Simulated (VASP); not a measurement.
# Be3Te4 (P-43m) in VASP: relaxation of cell and atoms with PBE

Aim: the relaxation of cell and atoms of Be3Te4 with PBE.

Everything below comes from runs of VASP 6.6.1. Logs are shortened: lines on timing, memory, paths and dates and some standing lists are left out, and cuts for length are marked.

## Step 1: The cell of the first run

The structure is cubic, space group P-43m (No. 215). The conventional cell has a = 5.555 Å, b = 5.555 Å, c = 5.555 Å, α = 90.00°, β = 90.00°, γ = 90.00°. Be (site symmetry -42m) has 4 Te at 2.42 Å within 3.2 Å. Te (site symmetry 3m) has 3 Be at 2.42 Å within 3.2 Å.

## Step 2: Relaxation of cell and atoms, PBE (atoms taken out)

File INCAR:

```
ALGO     = Normal         # electronic algorithm
EDIFF    = 1E-6           # SCF threshold, eV
EDIFFG   = -0.01          # ionic threshold
ENCUT    = 600            # plane-wave cutoff, eV
GGA      = PE             # functional
IBRION   = 2              # ionic algorithm
ISIF     = 3              # what is computed and relaxed
ISMEAR   = 0              # smearing method
LASPH    = True           # aspherical terms in the spheres
LCHARG   = False          # write CHGCAR
LREAL    = False          # projectors in reciprocal space
LWAVE    = False          # write WAVECAR
NELM     = 100            # most SCF steps
NSW      = 100            # ionic steps
PREC     = Accurate       # precision mode
SIGMA    = 0.1            # smearing width, eV
```

File KPOINTS:

```
k-points
0
Gamma
  6 6 6
```

File POSCAR:

```
Be3Te4
1.0
    5.5548695710      0.0000000000      0.0000000000
    0.0000000000      5.5548695710      0.0000000000
    0.0000000000      0.0000000000      5.5548695710
Be Te
3 4
Direct
    0.5000000000      0.0000000000      0.5000000000
    0.0000000000      0.5000000000      0.5000000000
    0.5000000000      0.5000000000      0.0000000000
    0.7540466869      0.2459533131      0.7540466869
    0.7540466869      0.7540466869      0.2459533131
    0.2459533131      0.7540466869      0.7540466869
    0.2459533131      0.2459533131      0.2459533131
```

Potentials or basis: VASP PAW PBE potentials, release 64 (Be, Te).

Launch:

```sh
$ cat potpaw_PBE.64/Be/POTCAR potpaw_PBE.64/Te/POTCAR > POTCAR
$ mpirun -np 1 vasp_std > vasp.out
```

OUTCAR:

```text
EDIFF = 1E-6
   EDIFFG = -0.01
   ENCUT = 600
   GGA = PE
   IBRION = 2
   ISIF = 3
   ISMEAR = 0
   LASPH = True
   LREAL = False
   NELM = 100
   NSW = 100
   PREC = Accurate

 ion  position               nearest neighbor table
   1  0.500  0.000  0.500-   4 2.42   5 2.42   6 2.42   7 2.42
   2  0.000  0.500  0.500-   4 2.42   5 2.42   6 2.42   7 2.42
   3  0.500  0.500  0.000-   4 2.42   5 2.42   6 2.42   7 2.42
   4  0.754  0.246  0.754-   1 2.42   2 2.42   3 2.42
   5  0.754  0.754  0.246-   1 2.42   2 2.42   3 2.42
   6  0.246  0.754  0.754-   1 2.42   2 2.42   3 2.42
   7  0.246  0.246  0.246-   1 2.42   2 2.42   3 2.42

  LATTYP: Found a simple cubic cell.
 ALAT       =     5.5548695710

  Lattice vectors:

 A1 = (   5.5548695710,   0.0000000000,   0.0000000000)
 A2 = (   0.0000000000,   5.5548695710,   0.0000000000)
 A3 = (   0.0000000000,   0.0000000000,   5.5548695710)

Analysis of symmetry for initial positions (statically):
=====================================================================
 Subroutine PRICEL returns:
 Original cell was already a primitive cell.

 Routine SETGRP: Setting up the symmetry group for a
 simple cubic supercell.

 Subroutine GETGRP returns: Found 24 space group operations
 (whereof 24 operations were pure point group operations)
 out of a pool of 48 trial point group operations.

The static configuration has the point symmetry T_d .

Analysis of symmetry for dynamics (positions and initial velocities):
=====================================================================
 Subroutine PRICEL returns:
 Original cell was already a primitive cell.

 Routine SETGRP: Setting up the symmetry group for a
 simple cubic supercell.

 Subroutine GETGRP returns: Found 24 space group operations
 (whereof 24 operations were pure point group operations)
 out of a pool of 48 trial point group operations.

The dynamic configuration has the point symmetry T_d .

 Subroutine INISYM returns: Found 24 space group operations
 (whereof 24 operations are pure point group operations),
 and found     1 'primitive' translations

----------------------------------------------------------------------------------------

                                     Primitive cell

  volume of cell :     171.4043

  direct lattice vectors                    reciprocal lattice vectors
     5.554869571  0.000000000  0.000000000     0.180022229  0.000000000  0.000000000
     0.000000000  5.554869571  0.000000000     0.000000000  0.180022229  0.000000000
     0.000000000  0.000000000  5.554869571     0.000000000  0.000000000  0.180022229

  length of vectors
     5.554869571  5.554869571  5.554869571     0.180022229  0.180022229  0.180022229

  position of ions in fractional coordinates (direct lattice)
     0.500000000  0.000000000  0.500000000
     0.000000000  0.500000000  0.500000000
     0.500000000  0.500000000  0.000000000
     0.754046687  0.245953313  0.754046687
     0.754046687  0.754046687  0.245953313
     0.245953313  0.754046687  0.754046687
     0.245953313  0.245953313  0.245953313

  ion indices of the primitive-cell ions
   primitive index   ion index
                 1           1
                 2           2
                 3           3
                 4           4
                 5           5
                 6           6
                 7           7

----------------------------------------------------------------------------------------

 KPOINTS: k-points

Automatic generation of k-mesh.
 Grid dimensions read from file:
 generate k-points for:    6    6    6

 Generating k-lattice:

  Cartesian coordinates                     Fractional coordinates (reciprocal lattice)
     0.030003705  0.000000000  0.000000000     0.166666667  0.000000000  0.000000000
     0.000000000  0.030003705  0.000000000     0.000000000  0.166666667  0.000000000
     0.000000000  0.000000000  0.030003705     0.000000000  0.000000000  0.166666667

  Length of vectors
     0.030003705  0.030003705  0.030003705

  Shift w.r.t. Gamma in fractional coordinates (k-lattice)
     0.000000000  0.000000000  0.000000000

 Subroutine IBZKPT returns following result:
 ===========================================

 Found     20 irreducible k-points:

 Following reciprocal coordinates:
            Coordinates               Weight
  0.000000  0.000000  0.000000      1.000000
  0.166667  0.000000  0.000000      6.000000
  0.333333  0.000000  0.000000      6.000000
  0.500000  0.000000  0.000000      3.000000
  0.166667  0.166667  0.000000     12.000000
  0.333333  0.166667  0.000000     24.000000
[... 12 lines left out ...]
  0.500000  0.500000  0.333333      6.000000
  0.500000  0.500000  0.500000      1.000000
   k-points           NKPTS =     20   k-points in BZ     NKDIM =     20   number of bands    NBANDS=     19
   number of dos      NEDOS =    301   number of ions     NIONS =      7
   total plane-waves  NPLWV = 110592
   dimension x,y,z NGX =    48 NGY =   48 NGZ =   48
   dimension x,y,z NGXF=    96 NGYF=   96 NGZF=   96
   ions per type =               3   4
   NGX,Y,Z   is equivalent  to a cutoff of  14.37, 14.37, 14.37 a.u.
   NGXF,Y,Z  is equivalent  to a cutoff of  28.73, 28.73, 28.73 a.u.
 SYSTEM =  unknown system
   PREC   = accura    normal or accurate (medium, high low for compatibility)
   ISTART =      0    job   : 0-new  1-cont  2-samecut
   ICHARG =      2    charge: 1-file 2-atom 10-const
   ISPIN  =      1    spin polarized calculation?
   LNONCOLLINEAR =      F non collinear calculations
   LSORBIT =      F    spin-orbit coupling
   LASPH  =      T    aspherical Exc in radial PAW
   ENCUT  =  600.0 eV  44.10 Ry    6.64 a.u.  11.09 11.09 11.09*2*pi/ulx,y,z
   NELM   =    100;   NELMIN=  2; NELMDL= -5     # of ELM steps
   EDIFF  = 0.1E-05   stopping-criterion for ELM
   LREAL  =      F    real-space projection
   EDIFFG = -.1E-01   stopping-criterion for IOM
   NSW    =    100    number of steps for IOM
   IBRION =      2    ionic relax: 0-MD 1-quasi-New 2-CG
   NFREE  =      1    steps in history (QN), initial steepest desc. (CG)
   ISIF   =      3    stress and relaxation
   ISYM   =      2    0-nonsym 1-usesym 2-fastsym
   POTIM  = 0.5000    time-step for ionic-motion
   TEBEG  =    0.0;   TEEND  =   0.0 temperature during run
   PSTRESS=    0.0 pullay stress
   NELECT =      30.0000    total number of electrons
   NUPDOWN=      -1.0000    fix difference up-down
   EMIN   =  10.00;   EMAX   =-10.00  energy-range for DOS
   EFERMI =   0.00;   METHOD = LEGACY
   ISMEAR =     0;   SIGMA  =   0.10  broadening in eV -4-tet -1-fermi 0-gaus
   EFERMI_NEDOS =   21; number of points for ismear=-14 and -15
   IALGO  =     38    algorithm
   IMIX   =      4    mixing-type and parameters
     AMIX     =   0.40;   BMIX     =  1.00
     AMIX_MAG =   1.60;   BMIX_MAG =  1.00
  volume/ion in A,a.u.               =      24.49       165.24
  Fermi-wavevector in a.u.,A,eV,Ry     =   0.915745  1.730508 11.409703  0.838590
  Thomas-Fermi vector in A             =   2.040522
   LORBIT       =      0    0 simple, 1 ext, 2 COOP (PROOUT), +10 PAW based schemes
   GGA     = PE    functional components
   LHFCALC =     F    Hartree Fock is set to
   AEXX    =    0.0000 exact exchange contribution
   IVDW    =     0    specifies the selected vdW correction
   LEPSILON=     F    determine dielectric tensor
   LRPA    =     F    only Hartree local field effects (RPA)
 conjugate gradient relaxation of ions
 non-spin polarized calculation
 Gauss-broadening in eV      SIGMA  =   0.10
  energy-cutoff  :      600.00
  volume of cell :      171.40
 maximum number of plane-waves:      5832
 NGX is ok and might be reduce to    48

--------------------------------------- Ionic step        1  -------------------------------------------

 number of electron      29.9999998 magnetization

 Free energy of the ion-electron system (eV)
  ---------------------------------------------------
  ext. energy  EPLUGINS =         0.00000000
  ---------------------------------------------------
  free energy    TOTEN  =       -24.83650755 eV

  energy without entropy =      -24.81117662  energy(sigma->0) =      -24.82384209

------------------------ aborting loop because EDIFF is reached ----------------------------------------

  FORCE on cell =-STRESS in cart. coord.  units (eV):
  Direction    XX          YY          ZZ          XY          YZ          ZX
  --------------------------------------------------------------------------------------
  -------------------------------------------------------------------------------------
  Total        0.4997558      0.4997558      0.4997558     -0.0000000      0.0000000      0.0000000
  in kB        4.6713977      4.6713977      4.6713977     -0.0000000      0.0000000      0.0000000
  external PRESSURE =       4.6713977 kB  Pullay stress =       0.0000000 kB
[... 190 lines left out ...]
  energy  without entropy=      -24.8129584590  energy(sigma->0) =      -24.82590288

--------------------------------------- Ionic step        6  -------------------------------------------

 number of electron      30.0000000 magnetization

 Free energy of the ion-electron system (eV)
  ---------------------------------------------------
  ext. energy  EPLUGINS =         0.00000000
  ---------------------------------------------------
  free energy    TOTEN  =       -24.83900936 eV

  energy without entropy =      -24.81295867  energy(sigma->0) =      -24.82598401

 E-fermi :   4.5920     XC(G=0):  -8.9720

 val. band max:        4.5362648342   @ k =   0.5000   0.3333   0.1667
 cond. band min:       4.5989466022   @ k =   0.5000   0.3333   0.3333
 fundamental gap:      0.0626817680
 Fermi energy:         4.5919726090

 k-point     1 :       0.0000    0.0000    0.0000
  band No.  band energies     occupation
      1      -7.4154      2.00000
      2      -5.5443      2.00000
      3      -5.5443      2.00000
      4      -5.5443      2.00000
      5      -0.3625      2.00000
      6      -0.3625      2.00000
[... 11 lines left out ...]
     18       7.1753      0.00000
     19       7.1753      0.00000
[... 450 lines left out ...]
  FREE ENERGIE OF THE ION-ELECTRON SYSTEM (eV)
  ---------------------------------------------------
  free  energy   TOTEN  =       -24.8390093626 eV

  energy  without entropy=      -24.8129586673  energy(sigma->0) =      -24.82598401

 reached required accuracy - stopping structural energy minimisation
```

Run time: 5 min. Hardware: 1 thread of Intel Xeon Platinum 8259CL at 2.50GHz (Skylake/Cascade Lake), shared host; peak memory 0.37 GiB.

What came out:

```yaml
Free_energy: -24.8390 eV
Relaxed_volume: 24.75 Å³/atom
Relaxed_cell: a = 5.575 Å, b = 5.575 Å, c = 5.575 Å, α = 90.00°, β = 90.00°, γ = 90.00°
Space_group_after_relaxing_to_0.1_Å: P-43m (No. 215)
Energy_gained_by_relaxing: 0.4 meV/atom
Ionic_steps: 6
Pressure_after_relaxing: 0.0 GPa
Largest_force_after_relaxing: 0.005 eV/Å
Band_gap_on_the_k_mesh: zero (bands 15 and 16 overlap by 1.18 eV)
```

Forces in eV/Å, atoms in the order of the input:
```
Be   0.000  0.000  0.000
Be   0.000  0.000  0.000
Be   0.000  0.000  0.000
Te  -0.003  0.003 -0.003
Te  -0.003 -0.003  0.003
Te   0.003 -0.003 -0.003
Te   0.003  0.003  0.003
```

The path:
```
step  energy change (eV)  largest force (eV/Å)  pressure (GPa)  volume (Å³)
   1              0.0000                0.0154            0.47       171.40
   2             -0.0022                0.0293           -0.05       173.18
   3             -0.0022                0.0238            0.01       172.96
   4             -0.0022                0.0245            0.00       172.99
   5             -0.0023                0.0196            0.00       173.05
   6             -0.0025                0.0047           -0.01       173.25
```

Final structure:
```
Be Te
1.0
     5.57469    0.00000    0.00000
     0.00000    5.57469    0.00000
     0.00000    0.00000    5.57469
Be Te
3 4
Direct
  0.50000 0.00000 0.50000
  0.00000 0.50000 0.50000
  0.50000 0.50000 0.00000
  0.75364 0.24636 0.75364
  0.75364 0.75364 0.24636
  0.24636 0.75364 0.75364
  0.24636 0.24636 0.24636
```

Caveat: the cell differs from its parent crystal (atoms taken out); spin-orbit coupling is left out, which moves the levels of the heavy elements.

The gap in the log of VASP goes by the Fermi energy; the results here count the filled bands.